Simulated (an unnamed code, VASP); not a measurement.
One calculation of V, two programs

INCAR

```
SYSTEM = V
PREC = Accurate
ENCUT = 450
EDIFF = 1E-6
ISMEAR = -1
SIGMA = 0.05
LREAL = .FALSE.
LASPH = .TRUE.
NELM = 300
ALGO = Normal
ISIF = 2
LWAVE = .FALSE.
LCHARG = .FALSE.
ISPIN = 2
MAGMOM = 2
LORBIT = 11
LMAXMIX = 4
GGA = PE
NBANDS = 16
GGA_COMPAT = .FALSE.
NELMDL = -8
AMIX = 0.1
BMIX = 1E-4
AMIX_MAG = 0.4
BMIX_MAG = 1E-4
KPAR = 4
```

Contents of KPOINTS:

```
Automatic mesh
0
G
  11 11 1
  0 0 0
```

Contents of POSCAR:

```
V
1.0
    2.2955200000      0.0000000000      0.0000000000
    0.0000000000      2.2955200000      0.0000000000
    0.0000000000      0.0000000000     23.8000000000
V
1
Direct
    0.5000000000      0.5000000000      0.2941200000
```

Contents of input.yaml:

```yaml
crystal:
  lattice:
    - [2.29552, 0.0, 0.0]
    - [0.0, 2.29552, 0.0]
    - [0.0, 0.0, 23.8]
  atoms:
    - { symbol: V, position: [0.5, 0.5, 0.29412], spin: 2.0 }
kpoints:
  mp_grid: { grid: [11, 11, 1] }
scf:
  occupations: { method: fermi_dirac, width: 0.05 }
hamiltonian:
  xc: pbe
  pseudopotentials: { kind: all_electron, lapw: { basis_error: 0.001 } }
magnetization:
  spin_polarized: true
output:
  forces: true
  stress: true
  eigenvalues: true
  populations: true
```

Alike in both runs: task single point; functional PBE; k mesh 11 × 11 × 1; occupations fermi-dirac, width 0.05 eV; collinear spin.

|  | VASP | unnamed code |
| --- | --- | --- |
| version | VASP 6.6.1 | unnamed code |
| potentials or method | VASP PAW PBE potentials, release 64 (V_sv), cutoff 450 eV | all-electron LAPW, scalar-relativistic |

|  | VASP | unnamed code | unnamed code less VASP |
| --- | --- | --- | --- |
| gap on the k mesh at the Fermi level (eV) | none | none | - |
| net moment per atom (μB) | 0.00 | 0.00 | -0.002 |

A gap of «none» marks a metal or a gap that the smearing closes. The unnamed code ran all-electron here, and VASP with PAW potentials.

Time and hardware:

- unnamed code: 11 s of wall time on 2 threads of an Intel Xeon 6975P-C (Granite Rapids), started by `dft run input.yaml --threads 2 --pin off --max-ram 8192MiB --backend cpu --events-out ev --progress --plain --runs-dir out`.

Each run was timed once on a host shared with other jobs, which can slow it. A time includes anything else that the run computed. The unnamed code was a development build. These times show the scale of the cost.
